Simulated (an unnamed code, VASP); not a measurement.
# AsPt in VASP and in the unnamed code

```
As Pt
1.0
     0.00000    2.81253    2.81253
     2.81253    0.00000    2.81253
     2.81253    2.81253    0.00000
As Pt
1 1
Direct
  0.00000 0.00000 0.00000
  0.25000 0.25000 0.25000
```

Change from the starting cell: species swapped into the GdO type (F-43m, No. 216).

Alike in both runs: functional PBE; k mesh 18 × 18 × 18; occupations gaussian, width 0.1 eV; no spin polarisation.

The unnamed code relaxed the structure, and its values are those at the end. VASP's run is a single point on that final structure, the one shown.

|  | VASP | unnamed code |
| --- | --- | --- |
| version | VASP 6.6.1 | unnamed code |
| potentials or method | VASP PAW PBE potentials, release 64 (As, Pt) | scalar-relativistic, plane waves, PAW |
| plane-wave cutoff (eV) | 520 | 420 |
| valence electrons in the cell | 15 | 33 |

|  | VASP | unnamed code | unnamed code less VASP |
| --- | --- | --- | --- |
| gap on the k mesh at the Fermi level (eV) | none | none | - |
| pressure (GPa) | 0.0 | 0.0 | -0.01 |

A gap of «none» marks a metal or a gap that the smearing closes. VASP's potentials hold 15 valence electrons a cell and the unnamed code's 33, so a difference there can come from the potentials and not from the codes.

Spin-orbit coupling is off throughout.

Cost of the runs:

- unnamed code: 144 s of wall time on 1 thread of an Arm Neoverse N1, started by `dft run input.yaml --threads 1 --pin off --max-ram 2560MiB --backend cpu --events-out ev --progress --plain --runs-dir out`.

Each run was timed once on a shared host, so it is rough. The unnamed code's time covers its whole relaxation, of 4 steps. The unnamed code was a development build.
